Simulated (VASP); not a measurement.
Wanted: the native input for a VASP 6.6.1 run.

| Property | Result |
| --- | --- |
| Task | single point |
| Functional | PBE |
| Potentials or basis | VASP PAW PBE potentials, release 64 (Ge_d) |
| Cutoff | 520 eV |
| k mesh | 11 × 11 × 11 |
| Occupations | fermi-dirac, width 0.05 eV |
| Spin | no spin polarisation |
| Dipole correction | no |
| Further INCAR settings | ALGO = Normal; EDIFF = 1e-07; NBANDS = 21 |

The structure of Ge lies in POSCAR:

```
Ge
1.0
   -2.6148954625      2.6148954625      1.4133070930
    2.6148954625     -2.6148954625      1.4133070930
    2.6148954625      2.6148954625     -1.4133070930
Ge
2
Direct
    0.5000000000      0.5000000000      0.0000000000
    0.2500000000      0.7500000000      0.5000000000
```

One way to write it, as run:

INCAR

```
ALGO = Normal ; EDIFF = 1E-7
ENCUT = 520 ; GGA = PE
ISIF = 2 ; ISMEAR = -1
LASPH = T ; LCHARG = F
LREAL = F ; LWAVE = F
NBANDS = 21 ; NELM = 100
PREC = Accurate ; SIGMA = 0.05
```

KPOINTS

```
k-points
0
Gamma
  11 11 11
```

Potentials or basis: VASP PAW PBE potentials, release 64 (Ge_d).

Launch:

```sh
$ cat potpaw_PBE.64/Ge_d/POTCAR > POTCAR
$ mpirun -np 1 vasp_std > vasp.out
```

It gave:

| Item | Value |
| --- | --- |
| Pressure | 0.0 GPa |
| Band gap on the k mesh | zero (bands 14 and 15 overlap by 4.38 eV) |

It took 41 s on 1 thread of Intel(R) Xeon(R) 6975P-C (Granite Rapids) (shared host), peak memory 0.22 GiB.
